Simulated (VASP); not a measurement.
# Bi2Se3 (R-3m) in VASP: notebook

Aim: see how the results for Bi2Se3 move with the level of theory and the settings. Levels: BLYP, r2SCAN+D3(BJ). Tasks: single point.

All numbers are computed with VASP 6.6.1; they aren't measurements. Logs are shortened: lines on timing, memory, paths and dates and some standing lists are left out, and cuts for length are marked.

**1. The cell of the first run**

It takes space group R-3m (No. 166, trigonal). Conventional cell: a = 4.294 Å, b = 4.294 Å, c = 40.669 Å, α = 90.00°, β = 90.00°, γ = 120.00°. Bi (site symmetry 3m) has 6 Se at 2.92 to 3.18 Å within 3.9 Å. Within 3.9 Å of Se (site symmetry 3m) lie 3 Bi at 2.92 Å. Within 4.4 Å of Se (site symmetry -3m) lie 6 Bi at 3.18 Å and 12 Se at 4.29 to 4.33 Å.

**2. Single point, BLYP**

INCAR

```
SYSTEM = Bi2Se3
PREC = Accurate
ENCUT = 500
EDIFF = 1E-6
ISMEAR = -1
SIGMA = 0.05
LREAL = .FALSE.
LASPH = .TRUE.
NELM = 120
ALGO = Normal
ISIF = 2
LWAVE = .FALSE.
LCHARG = .FALSE.
GGA = B5
ALDAX = 1.0
AGGAX = 1.0
AGGAC = 1.0
ALDAC = 0.0
NBANDS = 32
GGA_COMPAT = .FALSE.
KPAR = 8
```

KPOINTS

```
Automatic mesh
0
G
  8 8 8
  0 0 0
```

POSCAR

```
Bi2Se3
1.0
    2.1469439911      1.2395386912     13.5563368132
   -2.1469439911      1.2395386912     13.5563368132
    0.0000000000     -2.4790773824     13.5563368132
Bi Se
2 3
Direct
    0.6176312863      0.6176312863      0.6176312863
    0.3823687137      0.3823687137      0.3823687137
    0.7538552771      0.7538552771      0.7538552771
    0.2461447229      0.2461447229      0.2461447229
    0.0000000000      0.0000000000      0.0000000000
```

Potentials or basis: VASP PAW PBE potentials, release 64 (Bi_d, Se).

Launch:

```bash
cat potpaw_PBE.64/Bi_d/POTCAR potpaw_PBE.64/Se/POTCAR > POTCAR
mpirun -np 8 vasp_std > vasp.out
```

OUTCAR:

```text
SYSTEM = Bi2Se3
   PREC = Accurate
   ENCUT = 500
   EDIFF = 1E-6
   ISMEAR = -1
   LREAL = .FALSE.
   LASPH = .TRUE.
   NELM = 120
   ISIF = 2
   GGA = B5

 ion  position               nearest neighbor table
   1  0.618  0.618  0.618-   4 2.92   4 2.92   4 2.92   5 3.18   5 3.18   5 3.18
   2  0.382  0.382  0.382-   3 2.92   3 2.92   3 2.92   5 3.18   5 3.18   5 3.18
   3  0.754  0.754  0.754-   2 2.92   2 2.92   2 2.92
   4  0.246  0.246  0.246-   1 2.92   1 2.92   1 2.92
   5  0.000  0.000  0.000-   2 3.18   2 3.18   1 3.18   1 3.18   2 3.18   1 3.18

  LATTYP: Found a trigonal (rhomboedric) cell.
 ALAT       =    13.7811498962
 COS(alpha) =     0.9514599173

  Lattice vectors:

 A1 = (   2.1469439911,   1.2395386912,  13.5563368132)
 A2 = (  -2.1469439911,   1.2395386912,  13.5563368132)
 A3 = (   0.0000000000,  -2.4790773824,  13.5563368132)

Analysis of symmetry for initial positions (statically):
=====================================================================
 Subroutine PRICEL returns:
 Original cell was already a primitive cell.

 Routine SETGRP: Setting up the symmetry group for a
 trigonal (rhombohedral) supercell.

 Subroutine GETGRP returns: Found 12 space group operations
 (whereof 12 operations were pure point group operations)
 out of a pool of 12 trial point group operations.

The static configuration has the point symmetry D_3d.

Analysis of symmetry for dynamics (positions and initial velocities):
=====================================================================
 Subroutine PRICEL returns:
 Original cell was already a primitive cell.

 Routine SETGRP: Setting up the symmetry group for a
 trigonal (rhombohedral) supercell.

 Subroutine GETGRP returns: Found 12 space group operations
 (whereof 12 operations were pure point group operations)
 out of a pool of 12 trial point group operations.

The dynamic configuration has the point symmetry D_3d.

 Subroutine INISYM returns: Found 12 space group operations
 (whereof 12 operations are pure point group operations),
 and found     1 'primitive' translations

----------------------------------------------------------------------------------------

                                     Primitive cell

  volume of cell :     216.4584

  direct lattice vectors                    reciprocal lattice vectors
     2.146943991  1.239538691 13.556336813     0.232889168  0.134458624  0.024588747
    -2.146943991  1.239538691 13.556336813    -0.232889168  0.134458624  0.024588747
     0.000000000 -2.479077382 13.556336813     0.000000000 -0.268917248  0.024588747

  length of vectors
    13.781149896 13.781149896 13.781149896     0.270039058  0.270039058  0.270039058

  position of ions in fractional coordinates (direct lattice)
     0.617631286  0.617631286  0.617631286
     0.382368714  0.382368714  0.382368714
     0.753855277  0.753855277  0.753855277
     0.246144723  0.246144723  0.246144723
     0.000000000  0.000000000  0.000000000

  ion indices of the primitive-cell ions
   primitive index   ion index
                 1           1
                 2           2
                 3           3
                 4           4
                 5           5

----------------------------------------------------------------------------------------

 KPOINTS: Automatic mesh

Automatic generation of k-mesh.
 Grid dimensions read from file:
 generate k-points for:    8    8    8

 Generating k-lattice:

  Cartesian coordinates                     Fractional coordinates (reciprocal lattice)
     0.029111146  0.016807328  0.003073593     0.125000000  0.000000000 -0.000000000
    -0.029111146  0.016807328  0.003073593     0.000000000  0.125000000 -0.000000000
     0.000000000 -0.033614656  0.003073593    -0.000000000 -0.000000000  0.125000000

  Length of vectors
     0.033754882  0.033754882  0.033754882

  Shift w.r.t. Gamma in fractional coordinates (k-lattice)
     0.000000000  0.000000000  0.000000000

 Subroutine IBZKPT returns following result:
 ===========================================

 Found     65 irreducible k-points:

 Following reciprocal coordinates:
            Coordinates               Weight
  0.000000  0.000000  0.000000      1.000000
  0.125000  0.000000  0.000000      6.000000
  0.250000  0.000000  0.000000      6.000000
  0.375000  0.000000 -0.000000      6.000000
  0.500000  0.000000  0.000000      3.000000
  0.125000  0.125000  0.000000      6.000000
[... 16 lines left out ...]
  0.250000  0.125000  0.125000      6.000000
  0.375000  0.125000  0.125000      6.000000
 [... further k-points ...]
   k-points           NKPTS =     65   k-points in BZ     NKDIM =     65   number of bands    NBANDS=     32
   number of dos      NEDOS =    301   number of ions     NIONS =      5
   total plane-waves  NPLWV = ******
   dimension x,y,z NGX =   108 NGY =  108 NGZ =  108
   dimension x,y,z NGXF=   216 NGYF=  216 NGZF=  216
   ions per type =               2   3
   NGX,Y,Z   is equivalent  to a cutoff of  13.03, 13.03, 13.03 a.u.
   NGXF,Y,Z  is equivalent  to a cutoff of  26.06, 26.06, 26.06 a.u.
 SYSTEM =  Bi2Se3
   PREC   = accura    normal or accurate (medium, high low for compatibility)
   ISTART =      0    job   : 0-new  1-cont  2-samecut
   ICHARG =      2    charge: 1-file 2-atom 10-const
   ISPIN  =      1    spin polarized calculation?
   LNONCOLLINEAR =      F non collinear calculations
   LSORBIT =      F    spin-orbit coupling
   LASPH  =      T    aspherical Exc in radial PAW
   ENCUT  =  500.0 eV  36.75 Ry    6.06 a.u.  25.13 25.13 25.13*2*pi/ulx,y,z
   NELM   =    120;   NELMIN=  2; NELMDL= -5     # of ELM steps
   EDIFF  = 0.1E-05   stopping-criterion for ELM
   LREAL  =      F    real-space projection
   EDIFFG = 0.1E-04   stopping-criterion for IOM
   NSW    =      0    number of steps for IOM
   IBRION =     -1    ionic relax: 0-MD 1-quasi-New 2-CG
   NFREE  =      0    steps in history (QN), initial steepest desc. (CG)
   ISIF   =      2    stress and relaxation
   ISYM   =      2    0-nonsym 1-usesym 2-fastsym
   POTIM  = 0.5000    time-step for ionic-motion
   TEBEG  =    0.0;   TEEND  =   0.0 temperature during run
   PSTRESS=    0.0 pullay stress
   NELECT =      48.0000    total number of electrons
   NUPDOWN=      -1.0000    fix difference up-down
   EMIN   =  10.00;   EMAX   =-10.00  energy-range for DOS
   EFERMI =   0.00;   METHOD = LEGACY
   ISMEAR =    -1;   SIGMA  =   0.05  broadening in eV -4-tet -1-fermi 0-gaus
   EFERMI_NEDOS =   21; number of points for ismear=-14 and -15
   IALGO  =     38    algorithm
   IMIX   =      4    mixing-type and parameters
     AMIX     =   0.40;   BMIX     =  1.00
     AMIX_MAG =   1.60;   BMIX_MAG =  1.00
  volume/ion in A,a.u.               =      43.29       292.15
  Fermi-wavevector in a.u.,A,eV,Ry     =   0.990901  1.872532 13.359364  0.981886
  Thomas-Fermi vector in A             =   2.122605
   LORBIT       =      0    0 simple, 1 ext, 2 COOP (PROOUT), +10 PAW based schemes
   GGA     = B5    functional components
   LHFCALC =     F    Hartree Fock is set to
   AEXX    =    0.0000 exact exchange contribution
   IVDW    =     0    specifies the selected vdW correction
   LEPSILON=     F    determine dielectric tensor
   LRPA    =     F    only Hartree local field effects (RPA)
 non-spin polarized calculation
  energy-cutoff  :      500.00
  volume of cell :      216.46
 maximum number of plane-waves:      5522
 NGX is ok and might be reduce to   108

 number of electron      48.0000002 magnetization

 Free energy of the ion-electron system (eV)
  ---------------------------------------------------
  ext. energy  EPLUGINS =         0.00000000
  ---------------------------------------------------
  free energy    TOTEN  =       -17.54171223 eV

  energy without entropy =      -17.54168284  energy(sigma->0) =      -17.54169754

 E-fermi :   1.5315     XC(G=0):  -6.6602

 val. band max:        1.0524391754   @ k =  -0.3750   0.5000   0.3750
 cond. band min:       1.8756415365   @ k =   0.0000   0.0000   0.0000
 fundamental gap:      0.8232023611
 Fermi energy:         1.5315460915

 k-point     1 :       0.0000    0.0000    0.0000
  band No.  band energies     occupation
      1     -21.4197      2.00000
      2     -21.4197      2.00000
      3     -21.4186      2.00000
      4     -21.4186      2.00000
      5     -21.4148      2.00000
      6     -21.4132      2.00000
[... 24 lines left out ...]
     31       6.5067      0.00000
     32       7.9655      0.00000

 k-point     2 :       0.1250    0.0000    0.0000
  band No.  band energies     occupation
      1     -21.4211      2.00000
      2     -21.4198      2.00000
      3     -21.4175      2.00000
      4     -21.4164      2.00000
      5     -21.4133      2.00000
      6     -21.4118      2.00000
[... 24 lines left out ...]
     31       6.7520      0.00000
     32       7.7333      0.00000

 k-point     3 :       0.2500    0.0000    0.0000
  band No.  band energies     occupation
      1     -21.4253      2.00000
      2     -21.4234      2.00000
      3     -21.4133      2.00000
      4     -21.4126      2.00000
      5     -21.4121      2.00000
      6     -21.4098      2.00000
[... 24 lines left out ...]
     31       6.8049      0.00000
     32       7.3163      0.00000

 k-point     4 :       0.3750    0.0000   -0.0000
  band No.  band energies     occupation
      1     -21.4300      2.00000
      2     -21.4275      2.00000
      3     -21.4147      2.00000
      4     -21.4124      2.00000
      5     -21.4118      2.00000
      6     -21.4101      2.00000
[... 654 lines left out ...]
     31       6.5152      0.00000
     32       7.9648      0.00000

 k-point    23 :       0.2500    0.1250    0.1250
  band No.  band energies     occupation
      1     -21.4211      2.00000
      2     -21.4198      2.00000
      3     -21.4175      2.00000
      4     -21.4164      2.00000
      5     -21.4133      2.00000
      6     -21.4118      2.00000
[... 24 lines left out ...]
     31       6.7498      0.00000
     32       7.7696      0.00000

 k-point    24 :       0.3750    0.1250    0.1250
  band No.  band energies     occupation
      1     -21.4253      2.00000
      2     -21.4234      2.00000
      3     -21.4133      2.00000
      4     -21.4126      2.00000
      5     -21.4121      2.00000
      6     -21.4098      2.00000
[... 24 lines left out ...]
     31       6.7678      0.00000
     32       7.4104      0.00000

 [... further k-points ...]

------------------------ aborting loop because EDIFF is reached ----------------------------------------

  FORCE on cell =-STRESS in cart. coord.  units (eV):
  Direction    XX          YY          ZZ          XY          YZ          ZX
  --------------------------------------------------------------------------------------
  -------------------------------------------------------------------------------------
  Total        0.1592524      0.1592524      0.1684272     -0.0000000      0.0000000      0.0000000
  in kB        1.1787513      1.1787513      1.2466608     -0.0000000      0.0000000      0.0000000
  external PRESSURE =       1.2013878 kB  Pullay stress =       0.0000000 kB

 VOLUME and BASIS-vectors are now :
 -----------------------------------------------------------------------------
  energy-cutoff  :      500.00
  volume of cell :      216.46
      direct lattice vectors                 reciprocal lattice vectors
     2.146943991  1.239538691 13.556336813     0.232889168  0.134458624  0.024588747
    -2.146943991  1.239538691 13.556336813    -0.232889168  0.134458624  0.024588747
     0.000000000 -2.479077382 13.556336813     0.000000000 -0.268917248  0.024588747

 POSITION                                       TOTAL-FORCE (eV/Angst)
 -----------------------------------------------------------------------------------
      0.00000      0.00000     25.11845         0.000000     -0.000000      0.016379
      0.00000      0.00000     15.55056         0.000000      0.000000     -0.016379
      0.00000      0.00000     30.65855         0.000000      0.000000      0.035491
      0.00000      0.00000     10.01046         0.000000     -0.000000     -0.035491
      0.00000      0.00000      0.00000         0.000000      0.000000      0.000000
 -----------------------------------------------------------------------------------
    total drift:                                0.000000     -0.000000      0.000000

  FREE ENERGIE OF THE ION-ELECTRON SYSTEM (eV)
  ---------------------------------------------------
  free  energy   TOTEN  =       -17.5417122344 eV

  energy  without entropy=      -17.5416828441  energy(sigma->0) =      -17.54169754
```

Wall time 22 min (8 MPI ranks of Intel Xeon Platinum 8259CL at 2.50GHz (Skylake/Cascade Lake), shared host); peak memory 2.1 GiB.

Results:

- Free energy: -17.5417 eV
- Pressure: 0.1 GPa
- Largest force: 0.035 eV/Å
- Band gap on the k mesh: 0.82 eV (least direct gap 1.21 eV)

Forces in eV/Å, atoms in the order of the input:
```
Bi   0.000  0.000  0.016
Bi   0.000  0.000 -0.016
Se   0.000  0.000  0.035
Se   0.000  0.000 -0.035
Se   0.000  0.000  0.000
```

Caveat: the PAW data sets were made with another functional, which shifts forces and pressure a little; spin-orbit coupling is left out, which moves the levels of the heavy elements. A k mesh can miss the band edges.

(Continued in part 2 of 2.)
